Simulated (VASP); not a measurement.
# CsI (Fm-3m) in VASP: a series of runs

Runs on CsI. Level: PBE. Tasks: single point.

Everything below comes from runs of VASP 6.6.1. Logs are shortened: lines on timing, memory, paths and dates and some standing lists are left out, and cuts for length are marked.

## 1. The cell of the first run

It takes space group Fm-3m (No. 225, cubic). Conventional cell: a = 7.855 Å, b = 7.855 Å, c = 7.855 Å, α = 90.00°, β = 90.00°, γ = 90.00°. Within 5.2 Å of Cs (site symmetry m-3m) lie 6 I at 3.93 Å. Within 5.2 Å of I (site symmetry m-3m) lie 6 Cs at 3.93 Å.

## 2. Single point, PBE

Contents of INCAR:

```
ALGO = Normal
EDIFF = 1E-6
ENCUT = 500
GGA = PE
GGA_COMPAT = F
ISIF = 2
ISMEAR = 0
LASPH = T
LCHARG = F
LREAL = F
LWAVE = F
NBANDS = 15
NELM = 120
PREC = Accurate
SIGMA = 0.02
```

Contents of KPOINTS:

```
k-points
0
Gamma
  6 6 6
```

Contents of POSCAR:

```
CsI
1.0
    0.0000000000      3.9273358445      3.9273358445
    3.9273358445      0.0000000000      3.9273358445
    3.9273358445      3.9273358445      0.0000000000
Cs I
1 1
Direct
    0.0000000000      0.0000000000      0.0000000000
    0.5000000000      0.5000000000      0.5000000000
```

Potentials or basis: VASP PAW PBE potentials, release 64 (Cs_sv, I).

Command:

```console
cat potpaw_PBE.64/Cs_sv/POTCAR potpaw_PBE.64/I/POTCAR > POTCAR
mpirun -np 1 vasp_std > vasp.out
```

OUTCAR:

```text
EDIFF = 1E-6
   ENCUT = 500
   GGA = PE
   ISIF = 2
   ISMEAR = 0
   LASPH = T
   LREAL = F
   NELM = 120
   PREC = Accurate

 ion  position               nearest neighbor table
   1  0.000  0.000  0.000-
   2  0.500  0.500  0.500-

  LATTYP: Found a face centered cubic cell.
 ALAT       =     7.8546716890

  Lattice vectors:

 A1 = (   0.0000000000,   3.9273358445,   3.9273358445)
 A2 = (   3.9273358445,   0.0000000000,   3.9273358445)
 A3 = (   3.9273358445,   3.9273358445,   0.0000000000)

Analysis of symmetry for initial positions (statically):
=====================================================================
 Subroutine PRICEL returns:
 Original cell was already a primitive cell.

 Routine SETGRP: Setting up the symmetry group for a
 face centered cubic supercell.

 Subroutine GETGRP returns: Found 48 space group operations
 (whereof 48 operations were pure point group operations)
 out of a pool of 48 trial point group operations.

The static configuration has the point symmetry O_h .

Analysis of symmetry for dynamics (positions and initial velocities):
=====================================================================
 Subroutine PRICEL returns:
 Original cell was already a primitive cell.

 Routine SETGRP: Setting up the symmetry group for a
 face centered cubic supercell.

 Subroutine GETGRP returns: Found 48 space group operations
 (whereof 48 operations were pure point group operations)
 out of a pool of 48 trial point group operations.

The dynamic configuration has the point symmetry O_h .

 Subroutine INISYM returns: Found 48 space group operations
 (whereof 48 operations are pure point group operations),
 and found     1 'primitive' translations

----------------------------------------------------------------------------------------

                                     Primitive cell

  volume of cell :     121.1502

  direct lattice vectors                    reciprocal lattice vectors
     0.000000000  3.927335844  3.927335844    -0.127312769  0.127312769  0.127312769
     3.927335844  0.000000000  3.927335844     0.127312769 -0.127312769  0.127312769
     3.927335844  3.927335844  0.000000000     0.127312769  0.127312769 -0.127312769

  length of vectors
     5.554091615  5.554091615  5.554091615     0.220512184  0.220512184  0.220512184

  position of ions in fractional coordinates (direct lattice)
     0.000000000  0.000000000  0.000000000
[... 77 lines left out ...]
   POTIM  = 0.5000    time-step for ionic-motion
   TEBEG  =    0.0;   TEEND  =   0.0 temperature during run
   PSTRESS=    0.0 pullay stress
   NELECT =      16.0000    total number of electrons
   NUPDOWN=      -1.0000    fix difference up-down
   EMIN   =  10.00;   EMAX   =-10.00  energy-range for DOS
   EFERMI =   0.00;   METHOD = LEGACY
   ISMEAR =     0;   SIGMA  =   0.02  broadening in eV -4-tet -1-fermi 0-gaus
   EFERMI_NEDOS =   21; number of points for ismear=-14 and -15
   IALGO  =     38    algorithm
   IMIX   =      4    mixing-type and parameters
     AMIX     =   0.40;   BMIX     =  1.00
     AMIX_MAG =   1.60;   BMIX_MAG =  1.00
  volume/ion in A,a.u.               =      60.58       408.78
  Fermi-wavevector in a.u.,A,eV,Ry     =   0.833694  1.575454  9.456675  0.695046
  Thomas-Fermi vector in A             =   1.946961
   LORBIT       =      0    0 simple, 1 ext, 2 COOP (PROOUT), +10 PAW based schemes
   GGA     = PE    functional components
   LHFCALC =     F    Hartree Fock is set to
   AEXX    =    0.0000 exact exchange contribution
   IVDW    =     0    specifies the selected vdW correction
   LEPSILON=     F    determine dielectric tensor
   LRPA    =     F    only Hartree local field effects (RPA)
 non-spin polarized calculation
 Gauss-broadening in eV      SIGMA  =   0.02
  energy-cutoff  :      500.00
  volume of cell :      121.15
 maximum number of plane-waves:      3119
 NGX is ok and might be reduce to    42
   NGX = 21   NGY = 21   NGZ = 21

 number of electron      15.9999999 magnetization

 Free energy of the ion-electron system (eV)
  ---------------------------------------------------
  ext. energy  EPLUGINS =         0.00000000
  ---------------------------------------------------
  free energy    TOTEN  =        -5.50758314 eV

  energy without entropy =       -5.50758314  energy(sigma->0) =       -5.50758314

 E-fermi :  -0.7240     XC(G=0):  -6.6606

 val. band max:       -0.8263871934   @ k =   0.0000   0.0000   0.0000
 cond. band min:       3.0340817257   @ k =   0.0000   0.0000   0.0000
 fundamental gap:      3.8604689192
 Fermi energy:        -0.7240013158

 k-point     1 :       0.0000    0.0000    0.0000
  band No.  band energies     occupation
      1     -20.8219      2.00000
      2     -11.0003      2.00000
      3      -7.6164      2.00000
      4      -7.6164      2.00000
      5      -7.6164      2.00000
      6      -0.8264      2.00000
      7      -0.8264      2.00000
      8      -0.8264      2.00000
      9       3.0341      0.00000
     10       4.8394      0.00000
     11       4.8394      0.00000
     12       4.8394      0.00000
     13       5.3781      0.00000
     14       5.3781      0.00000
[... 257 lines left out ...]
      2     -10.9853      2.00000
      3      -7.7411      2.00000
      4      -7.6973      2.00000
      5      -7.6194      2.00000
      6      -1.1566      2.00000
      7      -1.0888      2.00000
      8      -0.9929      2.00000
      9       4.2369      0.00000
     10       5.5315      0.00000
     11       5.6433      0.00000
     12       6.1480      0.00000
     13       6.8867      0.00000
     14       7.4442      0.00000
     15       8.2291      0.00000

------------------------ aborting loop because EDIFF is reached ----------------------------------------

  FORCE on cell =-STRESS in cart. coord.  units (eV):
  Direction    XX          YY          ZZ          XY          YZ          ZX
  --------------------------------------------------------------------------------------
  -------------------------------------------------------------------------------------
  Total        0.0173670      0.0173670      0.0173670     -0.0000000     -0.0000000      0.0000000
  in kB        0.2296734      0.2296734      0.2296734     -0.0000000     -0.0000000      0.0000000
  external PRESSURE =       0.2296734 kB  Pullay stress =       0.0000000 kB

 VOLUME and BASIS-vectors are now :
 -----------------------------------------------------------------------------
  energy-cutoff  :      500.00
  volume of cell :      121.15
      direct lattice vectors                 reciprocal lattice vectors
     0.000000000  3.927335844  3.927335844    -0.127312769  0.127312769  0.127312769
     3.927335844  0.000000000  3.927335844     0.127312769 -0.127312769  0.127312769
     3.927335844  3.927335844  0.000000000     0.127312769  0.127312769 -0.127312769

 POSITION                                       TOTAL-FORCE (eV/Angst)
 -----------------------------------------------------------------------------------
      0.00000      0.00000      0.00000        -0.000000      0.000000      0.000000
      3.92734      3.92734      3.92734         0.000000     -0.000000     -0.000000
 -----------------------------------------------------------------------------------
    total drift:                               -0.000000     -0.000000     -0.000000

  FREE ENERGIE OF THE ION-ELECTRON SYSTEM (eV)
  ---------------------------------------------------
  free  energy   TOTEN  =        -5.5075831409 eV

  energy  without entropy=       -5.5075831409  energy(sigma->0) =       -5.50758314
```

stdout:

```text
POSCAR found type information on POSCAR CsI
 POSCAR found :  2 types and       2 ions
 scaLAPACK will be used
 LDA part: xc-table for (Slater+PW92), standard interpolation
 POSCAR, INCAR and KPOINTS ok, starting setup
 FFT: planning ... GRIDC
 FFT: planning ... GRID_SOFT
 FFT: planning ... GRID
 WAVECAR not read
 entering main loop
```

Wall time 62 s (1 thread of Intel Xeon 8259CL, shared host); peak memory 0.27 GiB.

What came out:

```yaml
Free_energy: -5.5076 eV
Pressure: 0.0 GPa
Band_gap_on_the_k_mesh: 3.86 eV, direct
```

Levels at points of the mesh, in eV from the valence-band top:
```tsv
k point	band 6	band 7	band 8	band 9	band 10	band 11
(0.00, 0.00, 0.00)	0.00	0.00	0.00	3.86	5.67	5.67
(0.50, 0.00, 0.00)	-0.75	-0.31	-0.31	5.83	6.29	7.31
(0.50, 0.50, 0.00)	-0.29	-0.10	-0.10	4.50	5.82	6.95
```

Caveat: spin-orbit coupling is left out, which moves the levels of the heavy elements.

## 3. Single point, PBE

Contents of INCAR:

```
PREC = Accurate
ENCUT = 500
EDIFF = 1E-6
ISMEAR = 0
SIGMA = 0.01
LREAL = F
LASPH = T
NELM = 120
ALGO = Normal
ISIF = 2
LWAVE = F
LCHARG = F
GGA = PE
NBANDS = 15
GGA_COMPAT = F
```

Contents of KPOINTS:

```
Automatic mesh
0
Gamma
  6 6 6
```

POSCAR is that of step 2.

Potentials or basis: VASP PAW PBE potentials, release 64 (Cs_sv, I).

Command:

```console
cat potpaw_PBE.64/Cs_sv/POTCAR potpaw_PBE.64/I/POTCAR > POTCAR
mpirun -np 1 vasp_std > vasp.out
```

OUTCAR:

```text
PREC = Accurate
   ENCUT = 500
   EDIFF = 1E-6
   ISMEAR = 0
   LREAL = F
   LASPH = T
   NELM = 120
   ISIF = 2
   GGA = PE

 ion  position               nearest neighbor table
   1  0.000  0.000  0.000-
   2  0.500  0.500  0.500-

  LATTYP: Found a face centered cubic cell.
 ALAT       =     7.8546716890

  Lattice vectors:

 A1 = (   0.0000000000,   3.9273358445,   3.9273358445)
 A2 = (   3.9273358445,   0.0000000000,   3.9273358445)
[... 461 lines left out ...]
     15       8.2291      0.00000

------------------------ aborting loop because EDIFF is reached ----------------------------------------

  FORCE on cell =-STRESS in cart. coord.  units (eV):
  Direction    XX          YY          ZZ          XY          YZ          ZX
  --------------------------------------------------------------------------------------
  -------------------------------------------------------------------------------------
  Total        0.0173670      0.0173670      0.0173670      0.0000000     -0.0000000     -0.0000000
  in kB        0.2296733      0.2296733      0.2296733      0.0000000     -0.0000000     -0.0000000
  external PRESSURE =       0.2296733 kB  Pullay stress =       0.0000000 kB

 VOLUME and BASIS-vectors are now :
 -----------------------------------------------------------------------------
  energy-cutoff  :      500.00
  volume of cell :      121.15
      direct lattice vectors                 reciprocal lattice vectors
     0.000000000  3.927335844  3.927335844    -0.127312769  0.127312769  0.127312769
     3.927335844  0.000000000  3.927335844     0.127312769 -0.127312769  0.127312769
     3.927335844  3.927335844  0.000000000     0.127312769  0.127312769 -0.127312769

 POSITION                                       TOTAL-FORCE (eV/Angst)
 -----------------------------------------------------------------------------------
      0.00000      0.00000      0.00000         0.000000      0.000000     -0.000000
      3.92734      3.92734      3.92734        -0.000000     -0.000000      0.000000
 -----------------------------------------------------------------------------------
    total drift:                               -0.000000     -0.000000     -0.000000

  FREE ENERGIE OF THE ION-ELECTRON SYSTEM (eV)
  ---------------------------------------------------
  free  energy   TOTEN  =        -5.5075831410 eV

  energy  without entropy=       -5.5075831410  energy(sigma->0) =       -5.50758314
```

It took 62 s on 1 thread of Intel Xeon 8259CL, shared host; peak memory 0.27 GiB.

Results:

* Free energy: -5.5076 eV
* Pressure: 0.0 GPa
* Band gap on the k mesh: 3.86 eV, direct

Levels at points of the mesh, in eV from the valence-band top:
| k point | band 5 | band 6 | band 7 | band 8 | band 9 | band 10 | band 11 | band 12 |
| --- | --- | --- | --- | --- | --- | --- | --- | --- |
| (0.00, 0.00, 0.00) | -6.79 | 0.00 | 0.00 | 0.00 | 3.86 | 5.67 | 5.67 | 5.67 |
| (0.50, 0.00, 0.00) | -6.75 | -0.75 | -0.31 | -0.31 | 5.83 | 6.29 | 7.31 | 7.31 |
| (0.50, 0.50, 0.00) | -6.85 | -0.29 | -0.10 | -0.10 | 4.50 | 5.82 | 6.95 | 7.29 |

Caveat: spin-orbit coupling is left out, which moves the levels of the heavy elements. PBE gaps usually lie below the measured ones, often by a third to a half.
